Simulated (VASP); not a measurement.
Here is a VASP 6.6.1 calculation.

Contents of INCAR:

```
SYSTEM = Hf3F
PREC = Accurate
ENCUT = 520
EDIFF = 1E-7
ISMEAR = 0
SIGMA = 0.1
LREAL = .FALSE.
LASPH = .TRUE.
NELM = 100
ALGO = Normal
ISIF = 2
LWAVE = .FALSE.
LCHARG = .FALSE.
LDIPOL = .TRUE.
IDIPOL = 3
DIPOL = 0.5 0.5 0.334
GGA = CA
NBANDS = 26
```

File KPOINTS:

```
regular mesh
0
G
  9 9 1
  0 0 0
```

File POSCAR:

```
Hf3F
1.0
    3.0829071749      0.0000000000      0.0000000000
    0.0000000000      3.0829071749      0.0000000000
    0.0000000000      0.0000000000     21.0927836031
Hf F
3 1
Direct
    0.5000000000      0.5000000000      0.1896383178
    0.0000000000      0.0000000000      0.2867330108
    0.5000000000      0.5000000000      0.3836754672
    0.5000000000      0.5000000000      0.4756500513
```

Potentials or basis: VASP PAW LDA potentials, release 64 (Hf_pv, F).

Launch:

```sh
$ cat potpaw_LDA.64/Hf_pv/POTCAR potpaw_LDA.64/F/POTCAR > POTCAR
$ mpirun -np 1 vasp_std > vasp.out
```

**Question.** What does it give for the largest force?

**Answer.** 2.948 eV/Å.

**Question.** Estimate the band gap on the k mesh.

**Answer.** Zero (an odd number of electrons rules out a gap without spin polarisation).

Forces in eV/Å, atoms in the order of the input:
```
Hf   0.000  0.000  0.070
Hf   0.000  0.000 -0.865
Hf   0.000  0.000  2.948
F    0.000  0.000 -2.154
```

Caveat: spin-orbit coupling is left out, which moves the levels of the heavy elements.

Time and hardware: the LDA single point behind this (4 atoms in its input) took 3 min of wall time on one MPI rank of Intel Xeon Platinum 8488C (Sapphire Rapids). The host was shared, so the time is rough.
